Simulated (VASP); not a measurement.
# CoNiO2 (P4/mmm) in VASP: notebook

Runs on CoNiO2. Level: PBEsol. Tasks: single point.

All numbers are computed with VASP 6.6.1; they aren't measurements. Logs are shortened: lines on timing, memory, paths and dates and some standing lists are left out, and cuts for length are marked.

### 1 The cell of the first run

Symmetry: P4/mmm, No. 123, tetragonal system. Conventional cell: a = 2.797 Å, b = 2.797 Å, c = 3.974 Å, α = 90.00°, β = 90.00°, γ = 90.00°. Within 2.6 Å of Ni (site symmetry 4/mmm) lie 6 O at 1.98 to 1.99 Å. Within 2.6 Å of Co (site symmetry 4/mmm) lie 6 O at 1.98 to 1.99 Å. Within 2.6 Å of O (site symmetry 4/mmm) lie 4 Co at 1.98 Å and 2 Ni at 1.99 Å. O (site symmetry 4/mmm) has 4 Ni at 1.98 Å and 2 Co at 1.99 Å within 2.6 Å.

### 2 Single point, PBEsol, collinear spin, ferromagnetic start

INCAR reads:

```
PREC     = Accurate       # precision mode
ENCUT    = 520            # plane-wave cutoff, eV
EDIFF    = 1E-6           # SCF threshold, eV
ISMEAR   = -1             # smearing method
SIGMA    = 0.05           # smearing width, eV
LREAL    = False          # projectors in reciprocal space
LASPH    = True           # aspherical terms in the spheres
NELM     = 150            # most SCF steps
ALGO     = Normal         # electronic algorithm
ISIF     = 2              # what is computed and relaxed
LWAVE    = False          # write WAVECAR
LCHARG   = True           # write CHGCAR
ISPIN    = 2              # spin polarisation
MAGMOM   = 1 2 0 0        # initial moments
LORBIT   = 11             # projections on sites
LMAXMIX  = 4              # l up to which the mixer works
GGA      = PS             # functional
LELF     = True           # ELF
LVHAR    = True         
NBANDS   = 28             # bands
```

KPOINTS reads:

```
regular mesh
0
Gamma
  9 9 6
```

POSCAR reads:

```
CoNiO2
1.0
    2.7970938161      0.0000000000      0.0000000000
    0.0000000000      2.7970938161      0.0000000000
    0.0000000000      0.0000000000      3.9740847251
Ni Co O
1 1 2
Direct
    0.0000000000      0.0000000000      0.0000000000
    0.5000000000      0.5000000000      0.5000000000
    0.0000000000      0.0000000000      0.5000000000
    0.5000000000      0.5000000000      0.0000000000
```

Potentials or basis: VASP PAW PBE potentials, release 64 (Ni, Co, O).

On the command line:

```sh
cat potpaw_PBE.64/Ni/POTCAR potpaw_PBE.64/Co/POTCAR potpaw_PBE.64/O/POTCAR > POTCAR
mpirun -np 1 vasp_std > vasp.out
```

OUTCAR:

```text
PREC = Accurate
   ENCUT = 520
   EDIFF = 1E-6
   ISMEAR = -1
   LREAL = False
   LASPH = True
   NELM = 150
   ISIF = 2
   ISPIN = 2
   LORBIT = 11
   GGA = PS

 ion  position               nearest neighbor table
   1  0.000  0.000  0.000-   4 1.98   4 1.98   4 1.98   4 1.98   3 1.99   3 1.99   2 2.80   2 2.80
                             2 2.80   2 2.80   2 2.80   2 2.80   2 2.80   2 2.80
   2  0.500  0.500  0.500-   3 1.98   3 1.98   3 1.98   3 1.98   4 1.99   4 1.99   1 2.80   1 2.80
                             1 2.80   1 2.80   1 2.80   1 2.80   1 2.80   1 2.80
   3  0.000  0.000  0.500-   2 1.98   2 1.98   2 1.98   2 1.98   1 1.99   1 1.99
   4  0.500  0.500  0.000-   1 1.98   1 1.98   1 1.98   1 1.98   2 1.99   2 1.99

  LATTYP: Found a simple tetragonal cell.
 ALAT       =     2.7970938161
 C/A-ratio  =     1.4207906443

  Lattice vectors:

 A1 = (   2.7970938161,   0.0000000000,   0.0000000000)
 A2 = (   0.0000000000,   2.7970938161,   0.0000000000)
 A3 = (   0.0000000000,   0.0000000000,   3.9740847251)

Analysis of symmetry for initial positions (statically):
=====================================================================
 Subroutine PRICEL returns:
 Original cell was already a primitive cell.

 Routine SETGRP: Setting up the symmetry group for a
 simple tetragonal supercell.

 Subroutine GETGRP returns: Found 16 space group operations
 (whereof 16 operations were pure point group operations)
 out of a pool of 16 trial point group operations.

The static configuration has the point symmetry D_4h.

Analysis of symmetry for dynamics (positions and initial velocities):
=====================================================================
 Subroutine PRICEL returns:
 Original cell was already a primitive cell.

 Routine SETGRP: Setting up the symmetry group for a
 simple tetragonal supercell.

 Subroutine GETGRP returns: Found 16 space group operations
 (whereof 16 operations were pure point group operations)
 out of a pool of 16 trial point group operations.

The dynamic configuration has the point symmetry D_4h.

Analysis of structural, dynamic, and magnetic symmetry:
=====================================================================
 Subroutine PRICEL returns:
 Original cell was already a primitive cell.

 Routine SETGRP: Setting up the symmetry group for a
 simple tetragonal supercell.

 Subroutine GETGRP returns: Found 16 space group operations
 (whereof 16 operations were pure point group operations)
 out of a pool of 16 trial point group operations.

The overall configuration has the point symmetry D_4h.

 Subroutine INISYM returns: Found 16 space group operations
 (whereof 16 operations are pure point group operations),
 and found     1 'primitive' translations

----------------------------------------------------------------------------------------

                                     Primitive cell

  volume of cell :      31.0922

  direct lattice vectors                    reciprocal lattice vectors
     2.797093816  0.000000000  0.000000000     0.357513929  0.000000000  0.000000000
     0.000000000  2.797093816  0.000000000     0.000000000  0.357513929  0.000000000
     0.000000000  0.000000000  3.974084725     0.000000000  0.000000000  0.251630267

  length of vectors
     2.797093816  2.797093816  3.974084725     0.357513929  0.357513929  0.251630267

  position of ions in fractional coordinates (direct lattice)
     0.000000000  0.000000000  0.000000000
     0.500000000  0.500000000  0.500000000
     0.000000000  0.000000000  0.500000000
     0.500000000  0.500000000  0.000000000

  ion indices of the primitive-cell ions
   primitive index   ion index
                 1           1
                 2           2
                 3           3
                 4           4

----------------------------------------------------------------------------------------

 KPOINTS: regular mesh

Automatic generation of k-mesh.
 Grid dimensions read from file:
 generate k-points for:    9    9    6

 Generating k-lattice:

  Cartesian coordinates                     Fractional coordinates (reciprocal lattice)
     0.039723770  0.000000000  0.000000000     0.111111111  0.000000000  0.000000000
     0.000000000  0.039723770  0.000000000     0.000000000  0.111111111  0.000000000
     0.000000000  0.000000000  0.041938378     0.000000000  0.000000000  0.166666667

  Length of vectors
     0.039723770  0.039723770  0.041938378

  Shift w.r.t. Gamma in fractional coordinates (k-lattice)
     0.000000000  0.000000000  0.000000000

 Subroutine IBZKPT returns following result:
 ===========================================

 Found     60 irreducible k-points:

 Following reciprocal coordinates:
            Coordinates               Weight
  0.000000  0.000000  0.000000      1.000000
  0.111111  0.000000  0.000000      4.000000
  0.222222  0.000000  0.000000      4.000000
  0.333333  0.000000  0.000000      4.000000
  0.444444  0.000000  0.000000      4.000000
  0.111111  0.111111  0.000000      4.000000
[... 16 lines left out ...]
  0.333333  0.111111  0.166667     16.000000
  0.444444  0.111111  0.166667     16.000000
 [... further k-points ...]
   k-points           NKPTS =     60   k-points in BZ     NKDIM =     60   number of bands    NBANDS=     28
   number of dos      NEDOS =    301   number of ions     NIONS =      4
   total plane-waves  NPLWV =  17280
   dimension x,y,z NGX =    24 NGY =   24 NGZ =   30
   dimension x,y,z NGXF=    48 NGYF=   48 NGZF=   60
   ions per type =               1   1   2
   NGX,Y,Z   is equivalent  to a cutoff of  14.26, 14.26, 12.55 a.u.
   NGXF,Y,Z  is equivalent  to a cutoff of  28.53, 28.53, 25.10 a.u.
 SYSTEM =  unknown system
   PREC   = accura    normal or accurate (medium, high low for compatibility)
   ISTART =      0    job   : 0-new  1-cont  2-samecut
   ICHARG =      2    charge: 1-file 2-atom 10-const
   ISPIN  =      2    spin polarized calculation?
   LNONCOLLINEAR =      F non collinear calculations
   LSORBIT =      F    spin-orbit coupling
   LASPH  =      T    aspherical Exc in radial PAW
   ENCUT  =  520.0 eV  38.22 Ry    6.18 a.u.   5.20  5.20  7.39*2*pi/ulx,y,z
   NELM   =    150;   NELMIN=  2; NELMDL= -5     # of ELM steps
   EDIFF  = 0.1E-05   stopping-criterion for ELM
   LREAL  =      F    real-space projection
   EDIFFG = 0.1E-04   stopping-criterion for IOM
   NSW    =      0    number of steps for IOM
   IBRION =     -1    ionic relax: 0-MD 1-quasi-New 2-CG
   NFREE  =      0    steps in history (QN), initial steepest desc. (CG)
   ISIF   =      2    stress and relaxation
   ISYM   =      2    0-nonsym 1-usesym 2-fastsym
   POTIM  = 0.5000    time-step for ionic-motion
   TEBEG  =    0.0;   TEEND  =   0.0 temperature during run
   PSTRESS=    0.0 pullay stress
   NELECT =      31.0000    total number of electrons
   NUPDOWN=      -1.0000    fix difference up-down
   EMIN   =  10.00;   EMAX   =-10.00  energy-range for DOS
   EFERMI =   0.00;   METHOD = LEGACY
   ISMEAR =    -1;   SIGMA  =   0.05  broadening in eV -4-tet -1-fermi 0-gaus
   EFERMI_NEDOS =   21; number of points for ismear=-14 and -15
   IALGO  =     38    algorithm
   IMIX   =      4    mixing-type and parameters
     AMIX     =   0.40;   BMIX     =  1.00
     AMIX_MAG =   1.60;   BMIX_MAG =  1.00
  volume/ion in A,a.u.               =       7.77        52.46
  Fermi-wavevector in a.u.,A,eV,Ry     =   1.635479  3.090607 36.392753  2.674792
  Thomas-Fermi vector in A             =   2.726945
   LORBIT       =     11    0 simple, 1 ext, 2 COOP (PROOUT), +10 PAW based schemes
   GGA     = PS    functional components
   LHFCALC =     F    Hartree Fock is set to
   AEXX    =    0.0000 exact exchange contribution
   IVDW    =     0    specifies the selected vdW correction
   LEPSILON=     F    determine dielectric tensor
   LRPA    =     F    only Hartree local field effects (RPA)
 spin polarized calculation
  energy-cutoff  :      520.00
  volume of cell :       31.09
 maximum number of plane-waves:       856
 NGX is ok and might be reduce to    24

 number of electron      30.9999983 magnetization       2.2276836

 Free energy of the ion-electron system (eV)
  ---------------------------------------------------
  ext. energy  EPLUGINS =         0.00000000
  ---------------------------------------------------
  free energy    TOTEN  =       -26.05588396 eV

  energy without entropy =      -26.01730654  energy(sigma->0) =      -26.03659525

 E-fermi :  10.6743     XC(G=0): -13.9339

 val. band max:       10.6696674978   @ k =   0.4444   0.2222   0.5000
 cond. band min:      10.6796267451   @ k =   0.4444   0.0000   0.5000
 fundamental gap:      0.0099592473
 Fermi energy:        10.6743405941

 spin component 1

 k-point     1 :       0.0000    0.0000    0.0000
  band No.  band energies     occupation
      1     -11.6004      1.00000
      2      -9.7551      1.00000
      3       2.0292      1.00000
      4       5.1033      1.00000
      5       5.1033      1.00000
      6       6.4781      1.00000
[... 709 lines left out ...]
     26      27.3301      0.00000
     27      32.5404      0.00000

 [... further k-points ...]

 spin component 2

 k-point     1 :       0.0000    0.0000    0.0000
  band No.  band energies     occupation
      1     -11.4229      1.00000
      2      -9.5426      1.00000
      3       2.1897      1.00000
      4       5.2958      1.00000
      5       5.2958      1.00000
      6       6.7976      1.00000
[... 709 lines left out ...]
     26      27.6709      0.00000
     27      32.7407      0.00000

 [... further k-points ...]

 [bands above 27 left out]

------------------------ aborting loop because EDIFF is reached ----------------------------------------

  FORCE on cell =-STRESS in cart. coord.  units (eV):
  Direction    XX          YY          ZZ          XY          YZ          ZX
  --------------------------------------------------------------------------------------
  -------------------------------------------------------------------------------------
  Total        5.9829105      5.9829105      5.9048183      0.0000000      0.0000000     -0.0000000
  in kB      308.2988469    308.2988469    304.2747615      0.0000000      0.0000000     -0.0000000
  external PRESSURE =     306.9574851 kB  Pullay stress =       0.0000000 kB

 VOLUME and BASIS-vectors are now :
 -----------------------------------------------------------------------------
  energy-cutoff  :      520.00
  volume of cell :       31.09
      direct lattice vectors                 reciprocal lattice vectors
     2.797093816  0.000000000  0.000000000     0.357513929  0.000000000  0.000000000
     0.000000000  2.797093816  0.000000000     0.000000000  0.357513929  0.000000000
     0.000000000  0.000000000  3.974084725     0.000000000  0.000000000  0.251630267

 POSITION                                       TOTAL-FORCE (eV/Angst)
 -----------------------------------------------------------------------------------
      0.00000      0.00000      0.00000         0.000000      0.000000      0.000000
      1.39855      1.39855      1.98704         0.000000      0.000000      0.000000
      0.00000      0.00000      1.98704         0.000000      0.000000      0.000000
      1.39855      1.39855      0.00000         0.000000      0.000000      0.000000
 -----------------------------------------------------------------------------------
    total drift:                                0.000000     -0.000000     -0.000000

  FREE ENERGIE OF THE ION-ELECTRON SYSTEM (eV)
  ---------------------------------------------------
  free  energy   TOTEN  =       -26.0558839618 eV

  energy  without entropy=      -26.0173065399  energy(sigma->0) =      -26.03659525

 total charge

# of ion       s       p       d       tot
------------------------------------------
    1        0.393   0.543   8.487   9.422
    2        0.364   0.521   7.421   8.306
    3        1.560   3.467   0.000   5.027
    4        1.562   3.455   0.000   5.016
--------------------------------------------------
tot          3.879   7.985  15.908  27.772

 magnetization (x)

# of ion       s       p       d       tot
------------------------------------------
    1        0.007   0.006   0.424   0.437
    2        0.018   0.017   1.535   1.570
    3        0.026   0.083   0.000   0.108
    4        0.019   0.055   0.000   0.075
--------------------------------------------------
tot          0.070   0.161   1.959   2.190
```

Wall time 3.9 min (1 thread of Intel Xeon 8481C, shared host); peak memory 0.23 GiB.

Results:

```yaml
Free_energy: -26.0559 eV
Pressure: 30.7 GPa
Net_moment: 2.23 μB per cell
Site_moments: Ni +0.44; Co +1.57; O +0.11, +0.07 μB
Valence_electrons_inside_the_program's_atomic_spheres: Ni 9.42; Co 8.31; O 5.03, 5.02
```

Levels at points of the mesh, in eV from the Fermi level:
Spin up:
| k point | band 12 | band 13 | band 14 | band 15 | band 16 | band 17 | band 18 | band 19 | band 20 | band 21 |
| --- | --- | --- | --- | --- | --- | --- | --- | --- | --- | --- |
| (0.00, 0.00, 0.00) | -2.65 | -2.65 | -2.58 | -2.03 | -1.09 | -1.09 | -1.07 | 2.42 | 7.44 | 11.28 |
| (0.00, 0.00, 0.50) | -2.17 | -1.27 | -1.27 | -1.18 | -1.18 | -0.64 | -0.62 | 6.28 | 6.51 | 13.98 |
Spin down:
```
           k point  band 11  band 12  band 13  band 14  band 15  band 16  band 17  band 18
(0.00, 0.00, 0.00)    -2.09    -1.99    -1.55    -1.37    -0.28    -0.24    -0.24     0.62
(0.00, 0.00, 0.50)    -1.48    -0.98    -0.98    -0.36    -0.13    -0.13     0.02     1.17
```

Caveat: the cell stands under pressure; the PAW data sets were made with another functional, which shifts forces and pressure a little; semilocal functionals often make such compounds metallic where correlation or magnetic order opens a gap, which also shifts bond lengths. With open d or f shells a metallic result of PBEsol can be an artefact of self-interaction; +U or a hybrid may open a gap.

(Part 1 of 2 ends here.)
